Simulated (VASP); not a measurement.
# PdPt3Se8 (P-3m1) in VASP: single point with PBE

Aim: the single point of PdPt3Se8 with PBE.

Everything below comes from runs of VASP 6.6.1. Logs are shortened: lines on timing, memory, paths and dates and some standing lists are left out, and cuts for length are marked.

## (1) The cell of the first run

Symmetry: P-3m1, No. 164, trigonal system. Conventional cell: a = 3.752 Å, b = 3.752 Å, c = 25.001 Å, α = 90.00°, β = 90.00°, γ = 120.00°. Within 3.3 Å of Pd (site symmetry -3m) lie 6 Se at 2.53 Å. Pt (site symmetry 3m) has 6 Se at 2.53 Å within 3.3 Å. Within 3.3 Å of Pt (site symmetry -3m) lie 6 Se at 2.53 Å. Within 3.4 Å of Se (site symmetry 3m) lie 3 Pd at 2.53 Å and 3 Se at 3.39 Å. Within 3.4 Å of Se (site symmetry 3m) lie 3 Pt at 2.53 Å and 3 Se at 3.39 Å. Within 3.4 Å of Se (site symmetry 3m) lie 3 Pt at 2.53 Å and 3 Se at 3.39 Å. Se (site symmetry 3m) has 3 Pt at 2.53 Å and 3 Se at 3.39 Å within 3.4 Å.

## (2) Single point, PBE

Contents of INCAR:

```
SYSTEM = PdPt3Se8
ALGO = Normal
EDIFF = 1E-6
ENCUT = 500
GGA = PE
GGA_COMPAT = .FALSE.
ISIF = 2
ISMEAR = 0
LASPH = .TRUE.
LCHARG = .TRUE.
LELF = .TRUE.
LREAL = .FALSE.
LVHAR = .TRUE.
LWAVE = .FALSE.
NBANDS = 56
NELM = 120
PREC = Accurate
SIGMA = 0.01
```

Contents of KPOINTS:

```
k-points
0
G
  12 12 2
  0 0 0
```

Contents of POSCAR:

```
PdPt3Se8
1.0
    3.7515632057      0.0000000000      0.0000000000
   -1.8757816029      3.2489490401      0.0000000000
    0.0000000000      0.0000000000     25.0014484751
Pd Pt Se
1 3 8
Direct
    0.0000000000      0.0000000000      0.0000000000
    0.0000000000      0.0000000000      0.2446150282
    0.0000000000      0.0000000000      0.5000000000
    0.0000000000      0.0000000000      0.7553849718
    0.3333333333      0.6666666667      0.0520913059
    0.3333333333      0.6666666667      0.2969266583
    0.3333333333      0.6666666667      0.5522661643
    0.3333333333      0.6666666667      0.8076303621
    0.6666666667      0.3333333333      0.1923696379
    0.6666666667      0.3333333333      0.4477338357
    0.6666666667      0.3333333333      0.7030733417
    0.6666666667      0.3333333333      0.9479086941
```

Potentials or basis: VASP PAW PBE potentials, release 64 (Pd, Pt, Se).

The run is started by

```bash
> cat potpaw_PBE.64/Pd/POTCAR potpaw_PBE.64/Pt/POTCAR potpaw_PBE.64/Se/POTCAR > POTCAR
> mpirun -np 1 vasp_std > vasp.out
```

OUTCAR:

```text
SYSTEM = PdPt3Se8
   EDIFF = 1E-6
   ENCUT = 500
   GGA = PE
   ISIF = 2
   ISMEAR = 0
   LASPH = .TRUE.
   LREAL = .FALSE.
   NELM = 120
   PREC = Accurate

 ion  position               nearest neighbor table
   1  0.000  0.000  0.000-   5 2.53  12 2.53  12 2.53   5 2.53  12 2.53   5 2.53
   2  0.000  0.000  0.245-   9 2.53   9 2.53   9 2.53   6 2.53   6 2.53   6 2.53
   3  0.000  0.000  0.500-   7 2.53  10 2.53  10 2.53   7 2.53  10 2.53   7 2.53
   4  0.000  0.000  0.755-   8 2.53   8 2.53   8 2.53  11 2.53  11 2.53  11 2.53
   5  0.333  0.667  0.052-   1 2.53   1 2.53   1 2.53
   6  0.333  0.667  0.297-   2 2.53   2 2.53   2 2.53
   7  0.333  0.667  0.552-   3 2.53   3 2.53   3 2.53
   8  0.333  0.667  0.808-   4 2.53   4 2.53   4 2.53
   9  0.667  0.333  0.192-   2 2.53   2 2.53   2 2.53
  10  0.667  0.333  0.448-   3 2.53   3 2.53   3 2.53
  11  0.667  0.333  0.703-   4 2.53   4 2.53   4 2.53
  12  0.667  0.333  0.948-   1 2.53   1 2.53   1 2.53

  LATTYP: Found a hexagonal cell.
 ALAT       =     3.7515632057
 C/A-ratio  =     6.6642748914

  Lattice vectors:

 A1 = (   3.7515632057,   0.0000000000,   0.0000000000)
 A2 = (  -1.8757816029,   3.2489490401,   0.0000000000)
 A3 = (   0.0000000000,   0.0000000000,  25.0014484751)

Analysis of symmetry for initial positions (statically):
=====================================================================
 Subroutine PRICEL returns:
 Original cell was already a primitive cell.

 Routine SETGRP: Setting up the symmetry group for a
 hexagonal supercell.

 Subroutine GETGRP returns: Found 12 space group operations
 (whereof 12 operations were pure point group operations)
 out of a pool of 24 trial point group operations.

The static configuration has the point symmetry D_3d.

Analysis of symmetry for dynamics (positions and initial velocities):
=====================================================================
 Subroutine PRICEL returns:
 Original cell was already a primitive cell.

 Routine SETGRP: Setting up the symmetry group for a
 hexagonal supercell.

 Subroutine GETGRP returns: Found 12 space group operations
 (whereof 12 operations were pure point group operations)
 out of a pool of 24 trial point group operations.

The dynamic configuration has the point symmetry D_3d.

 Subroutine INISYM returns: Found 12 space group operations
 (whereof 12 operations are pure point group operations),
 and found     1 'primitive' translations

----------------------------------------------------------------------------------------

                                     Primitive cell

  volume of cell :     304.7336

  direct lattice vectors                    reciprocal lattice vectors
     3.751563206  0.000000000  0.000000000     0.266555552  0.153895920  0.000000000
    -1.875781603  3.248949040  0.000000000     0.000000000  0.307791839  0.000000000
     0.000000000  0.000000000 25.001448475     0.000000000  0.000000000  0.039997683

  length of vectors
     3.751563206  3.751563206 25.001448475     0.307791839  0.307791839  0.039997683

  position of ions in fractional coordinates (direct lattice)
     0.000000000  0.000000000  0.000000000
     0.000000000  0.000000000  0.244615028
     0.000000000  0.000000000  0.500000000
     0.000000000  0.000000000  0.755384972
     0.333333333  0.666666667  0.052091306
     0.333333333  0.666666667  0.296926658
     0.333333333  0.666666667  0.552266164
     0.333333333  0.666666667  0.807630362
     0.666666667  0.333333333  0.192369638
     0.666666667  0.333333333  0.447733836
     0.666666667  0.333333333  0.703073342
     0.666666667  0.333333333  0.947908694

  ion indices of the primitive-cell ions
   primitive index   ion index
                 1           1
                 2           2
                 3           3
                 4           4
                 5           5
                 6           6
                 7           7
                 8           8
                 9           9
                10          10
                11          11
                12          12

----------------------------------------------------------------------------------------

 KPOINTS: k-points

Automatic generation of k-mesh.
 Grid dimensions read from file:
 generate k-points for:   12   12    2

 Generating k-lattice:

  Cartesian coordinates                     Fractional coordinates (reciprocal lattice)
     0.022212963  0.012824660  0.000000000     0.083333333  0.000000000  0.000000000
     0.000000000  0.025649320  0.000000000     0.000000000  0.083333333  0.000000000
     0.000000000  0.000000000  0.019998841     0.000000000  0.000000000  0.500000000

  Length of vectors
     0.025649320  0.025649320  0.019998841

  Shift w.r.t. Gamma in fractional coordinates (k-lattice)
     0.000000000  0.000000000  0.000000000

 Subroutine IBZKPT returns following result:
 ===========================================

 Found     38 irreducible k-points:

 Following reciprocal coordinates:
            Coordinates               Weight
  0.000000  0.000000  0.000000      1.000000
  0.083333  0.000000  0.000000      6.000000
  0.166667  0.000000  0.000000      6.000000
  0.250000  0.000000  0.000000      6.000000
  0.333333  0.000000  0.000000      6.000000
  0.416667  0.000000  0.000000      6.000000
[... 16 lines left out ...]
  0.250000  0.000000  0.500000      6.000000
  0.333333  0.000000  0.500000      6.000000
 [... further k-points ...]
   k-points           NKPTS =     38   k-points in BZ     NKDIM =     38   number of bands    NBANDS=     56
   number of dos      NEDOS =    301   number of ions     NIONS =     12
   total plane-waves  NPLWV = 150528
   dimension x,y,z NGX =    28 NGY =   28 NGZ =  192
   dimension x,y,z NGXF=    56 NGYF=   56 NGZF=  384
   ions per type =               1   3   8
   NGX,Y,Z   is equivalent  to a cutoff of  12.41, 12.41, 12.77 a.u.
   NGXF,Y,Z  is equivalent  to a cutoff of  24.82, 24.82, 25.53 a.u.
 SYSTEM =  PdPt3Se8
   PREC   = accura    normal or accurate (medium, high low for compatibility)
   ISTART =      0    job   : 0-new  1-cont  2-samecut
   ICHARG =      2    charge: 1-file 2-atom 10-const
   ISPIN  =      1    spin polarized calculation?
   LNONCOLLINEAR =      F non collinear calculations
   LSORBIT =      F    spin-orbit coupling
   LASPH  =      T    aspherical Exc in radial PAW
   ENCUT  =  500.0 eV  36.75 Ry    6.06 a.u.   6.84  6.84 45.58*2*pi/ulx,y,z
   NELM   =    120;   NELMIN=  2; NELMDL= -5     # of ELM steps
   EDIFF  = 0.1E-05   stopping-criterion for ELM
   LREAL  =      F    real-space projection
   EDIFFG = 0.1E-04   stopping-criterion for IOM
   NSW    =      0    number of steps for IOM
   IBRION =     -1    ionic relax: 0-MD 1-quasi-New 2-CG
   NFREE  =      0    steps in history (QN), initial steepest desc. (CG)
   ISIF   =      2    stress and relaxation
   ISYM   =      2    0-nonsym 1-usesym 2-fastsym
   POTIM  = 0.5000    time-step for ionic-motion
   TEBEG  =    0.0;   TEEND  =   0.0 temperature during run
   PSTRESS=    0.0 pullay stress
   NELECT =      88.0000    total number of electrons
   NUPDOWN=      -1.0000    fix difference up-down
   EMIN   =  10.00;   EMAX   =-10.00  energy-range for DOS
   EFERMI =   0.00;   METHOD = LEGACY
   ISMEAR =     0;   SIGMA  =   0.01  broadening in eV -4-tet -1-fermi 0-gaus
   EFERMI_NEDOS =   21; number of points for ismear=-14 and -15
   IALGO  =     38    algorithm
   IMIX   =      4    mixing-type and parameters
     AMIX     =   0.40;   BMIX     =  1.00
     AMIX_MAG =   1.60;   BMIX_MAG =  1.00
  volume/ion in A,a.u.               =      25.39       171.37
  Fermi-wavevector in a.u.,A,eV,Ry     =   1.082087  2.044848 15.931236  1.170913
  Thomas-Fermi vector in A             =   2.218120
   LORBIT       =      0    0 simple, 1 ext, 2 COOP (PROOUT), +10 PAW based schemes
   GGA     = PE    functional components
   LHFCALC =     F    Hartree Fock is set to
   AEXX    =    0.0000 exact exchange contribution
   IVDW    =     0    specifies the selected vdW correction
   LEPSILON=     F    determine dielectric tensor
   LRPA    =     F    only Hartree local field effects (RPA)
 non-spin polarized calculation
 Gauss-broadening in eV      SIGMA  =   0.01
  energy-cutoff  :      500.00
  volume of cell :      304.73
 maximum number of plane-waves:      7782
 NGX is ok and might be reduce to    28
   NGX = 13   NGY = 13   NGZ = 91

 number of electron      87.9999995 magnetization

 Free energy of the ion-electron system (eV)
  ---------------------------------------------------
  ext. energy  EPLUGINS =         0.00000000
  ---------------------------------------------------
  free energy    TOTEN  =       -55.90020093 eV

  energy without entropy =      -55.90020093  energy(sigma->0) =      -55.90020093

 E-fermi :   3.6031     XC(G=0):  -9.2235

 val. band max:        3.5512762201   @ k =   0.0833   0.0833   0.0000
 cond. band min:       3.9624671841   @ k =   0.2500   0.0000   0.0000
 fundamental gap:      0.4111909640
 Fermi energy:         3.6030881351

 k-point     1 :       0.0000    0.0000    0.0000
  band No.  band energies     occupation
      1     -10.8879      2.00000
      2     -10.8695      2.00000
      3     -10.8494      2.00000
      4     -10.3772      2.00000
      5      -9.1528      2.00000
      6      -9.1014      2.00000
[... 48 lines left out ...]
     55       8.4409      0.00000
     56       8.5026      0.00000

 k-point     2 :       0.0833    0.0000    0.0000
  band No.  band energies     occupation
      1     -10.8159      2.00000
      2     -10.7975      2.00000
      3     -10.7776      2.00000
      4     -10.3150      2.00000
      5      -9.1558      2.00000
      6      -9.1072      2.00000
[... 48 lines left out ...]
     55       8.8245      0.00000
     56       8.9828      0.00000
[... 1237 lines left out ...]
     55       8.7041      0.00000
     56       9.3829      0.00000

 k-point    24 :       0.3333    0.0000    0.5000
  band No.  band energies     occupation
      1      -9.9341      2.00000
      2      -9.9212      2.00000
      3      -9.9037      2.00000
      4      -9.5599      2.00000
      5      -9.2098      2.00000
      6      -9.1919      2.00000
[... 48 lines left out ...]
     55       8.1730      0.00000
     56       8.9333      0.00000

 [... further k-points ...]
[... 5 lines left out ...]
  --------------------------------------------------------------------------------------
  -------------------------------------------------------------------------------------
  Total       -0.0742004     -0.0742004      0.0095077      0.0000000     -0.0000000      0.0000000
  in kB       -0.3901184     -0.3901184      0.0499879      0.0000000     -0.0000000      0.0000000
  external PRESSURE =      -0.2434163 kB  Pullay stress =       0.0000000 kB

 VOLUME and BASIS-vectors are now :
 -----------------------------------------------------------------------------
  energy-cutoff  :      500.00
  volume of cell :      304.73
      direct lattice vectors                 reciprocal lattice vectors
     3.751563206  0.000000000  0.000000000     0.266555552  0.153895920  0.000000000
    -1.875781603  3.248949040  0.000000000     0.000000000  0.307791839  0.000000000
     0.000000000  0.000000000 25.001448475     0.000000000  0.000000000  0.039997683

 POSITION                                       TOTAL-FORCE (eV/Angst)
 -----------------------------------------------------------------------------------
      0.00000      0.00000      0.00000         0.000000      0.000000      0.000000
      0.00000      0.00000      6.11573         0.000000      0.000000      0.000948
      0.00000      0.00000     12.50072         0.000000      0.000000      0.000000
      0.00000      0.00000     18.88572         0.000000     -0.000000     -0.000948
     -0.00000      2.16597      1.30236        -0.000000      0.000000     -0.000005
     -0.00000      2.16597      7.42360        -0.000000      0.000000     -0.003697
     -0.00000      2.16597     13.80745         0.000000      0.000000     -0.003253
     -0.00000      2.16597     20.19193         0.000000     -0.000000     -0.002745
      1.87578      1.08298      4.80952         0.000000      0.000000      0.002745
      1.87578      1.08298     11.19399        -0.000000      0.000000      0.003253
      1.87578      1.08298     17.57785        -0.000000      0.000000      0.003697
      1.87578      1.08298     23.69909         0.000000      0.000000      0.000005
 -----------------------------------------------------------------------------------
    total drift:                               -0.000000     -0.000000      0.000000

  FREE ENERGIE OF THE ION-ELECTRON SYSTEM (eV)
  ---------------------------------------------------
  free  energy   TOTEN  =       -55.9002009267 eV

  energy  without entropy=      -55.9002009267  energy(sigma->0) =      -55.90020093
```

Wall time 24 min (1 thread of Intel Xeon 8259CL, shared host); peak memory 0.75 GiB.

Results:

| Property | Result |
| --- | --- |
| Free energy | -55.9002 eV |
| Pressure | 0.0 GPa |
| Largest force | 0.004 eV/Å |
| Band gap on the k mesh | 0.41 eV (least direct gap 0.68 eV) |

Forces on the atoms (eV/Å):
```
Pd   0.000  0.000  0.000
Pt   0.000  0.000  0.001
Pt   0.000  0.000  0.000
Pt   0.000  0.000 -0.001
Se   0.000  0.000  0.000
Se   0.000  0.000 -0.004
Se   0.000  0.000 -0.003
Se   0.000  0.000 -0.003
Se   0.000  0.000  0.003
Se   0.000  0.000  0.003
Se   0.000  0.000  0.004
Se   0.000  0.000  0.000
```

Caveat: spin-orbit coupling is left out, which moves the levels of the heavy elements; this functional lacks dispersion, which binds the layers, so the pressure and a relaxed spacing across them are unreliable.
